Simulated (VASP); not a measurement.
Wanted: the native input for a VASP 6.6.1 run.

```
Task                   : single point
Functional             : PBEsol
Potentials or basis    : VASP PAW PBE potentials, release 64 (F, Na_pv)
Cutoff                 : 520 eV
k mesh                 : 1 × 1 × 1, shifted
Occupations            : fermi-dirac, width 0.05 eV
Spin                   : no spin polarisation
Dipole correction      : no
Further INCAR settings : LREAL = Auto; ALGO = Normal; EDIFF = 1e-07; NBANDS = 254; ISYM = 0
```

The structure of NaF (a cell with a defect) lies in POSCAR:

```
NaF
1.0
    9.2600000000      0.0000000000      0.0000000000
    0.0000000000      9.2600000000      0.0000000000
    0.0000000000      0.0000000000      9.2600000000
F Na
31 31
Direct
    0.2499020000      0.0005680000      0.9998570000
    0.2475220000      0.5005100000      0.9999210000
    0.2318730000      0.5004350000      0.4999150000
    0.7521590000      0.0006700000      0.9997390000
    0.7530310000      0.0004630000      0.4999100000
    0.7521300000      0.5005060000      0.9998860000
    0.7647460000      0.5007510000      0.4998940000
    0.0018370000      0.2481940000      0.9999480000
    0.0095080000      0.2420330000      0.4999070000
    0.0018740000      0.7529510000      0.9999150000
    0.0093670000      0.7591510000      0.4998210000
    0.4992770000      0.2468780000      0.9997640000
    0.4931040000      0.2290880000      0.4999020000
    0.4993040000      0.7542700000      0.9998220000
    0.4932280000      0.7721120000      0.4996700000
    0.0071960000      0.0005810000      0.2543190000
    0.0070900000      0.0005480000      0.7454730000
    0.0013880000      0.5005300000      0.2485140000
    0.0013290000      0.5005650000      0.7513790000
    0.4966240000      0.0006460000      0.2523990000
    0.4964080000      0.0005060000      0.7470370000
    0.4982080000      0.5005930000      0.2354110000
    0.4981840000      0.5005700000      0.7643400000
    0.2503000000      0.2440800000      0.2546600000
    0.2502410000      0.2441690000      0.7451450000
    0.2502790000      0.7568720000      0.2546250000
    0.2502380000      0.7569150000      0.7450090000
    0.7509210000      0.2484730000      0.2510430000
    0.7508980000      0.2485410000      0.7487210000
    0.7510220000      0.7527240000      0.2507660000
    0.7509370000      0.7526190000      0.7488480000
    0.9989270000      0.0005320000      0.9999410000
    0.9836860000      0.0006620000      0.4998610000
    0.9989160000      0.5005740000      0.9998920000
    0.9981810000      0.5004900000      0.4999380000
    0.5035730000      0.0005690000      0.9997470000
    0.5212150000      0.0006030000      0.4997100000
    0.5010540000      0.5005430000      0.9998740000
    0.2517160000      0.2542020000      0.9998380000
    0.2589680000      0.2746020000      0.4998570000
    0.2517640000      0.7468020000      0.9998110000
    0.2590660000      0.7262620000      0.4997650000
    0.7492120000      0.2529760000      0.9998600000
    0.7411240000      0.2596650000      0.4998500000
    0.7492030000      0.7481690000      0.9997720000
    0.7416360000      0.7418580000      0.4997870000
    0.2532320000      0.0004220000      0.2322810000
    0.2530620000      0.0005480000      0.7674310000
    0.2548520000      0.5004910000      0.2530680000
    0.2548610000      0.5004980000      0.7467350000
    0.7496160000      0.0005810000      0.2484550000
    0.7495580000      0.0006030000      0.7511470000
    0.7435030000      0.5006670000      0.2548860000
    0.7434040000      0.5006060000      0.7448150000
    0.0001880000      0.2526760000      0.2510090000
    0.0000760000      0.2526650000      0.7488240000
    0.0001490000      0.7484930000      0.2509060000
    0.0000710000      0.7484030000      0.7487600000
    0.5007360000      0.2572010000      0.2547780000
    0.5007490000      0.2571920000      0.7448580000
    0.5008470000      0.7439440000      0.2547530000
    0.5008090000      0.7439310000      0.7446770000
```

One way to write it, as run:

INCAR

```
PREC = Accurate
ENCUT = 520
EDIFF = 1E-7
ISMEAR = -1
SIGMA = 0.05
LREAL = Auto
LASPH = True
NELM = 100
ALGO = Normal
ISIF = 2
LWAVE = False
LCHARG = True
GGA = PS
LELF = True
LVHAR = True
NBANDS = 254
ISYM = 0
```

KPOINTS

```
Automatic mesh
0
Gamma
  1 1 1
  0.25 0.25 0.25
```

Potentials or basis: VASP PAW PBE potentials, release 64 (F, Na_pv).

The run is started by

```bash
$ cat potpaw_PBE.64/F/POTCAR potpaw_PBE.64/Na_pv/POTCAR > POTCAR
$ mpirun -np 1 vasp_std > vasp.out
```

It gave:

The pressure is 0.4 GPa and the largest force is 0.035 eV/Å. The band gap on the k mesh is 5.72 eV.

Caveat: the PAW data sets were made with another functional, which shifts forces and pressure a little.

It took 71 min on 1 thread of Intel Xeon 8259CL, on a shared host, peak memory 0.98 GiB.
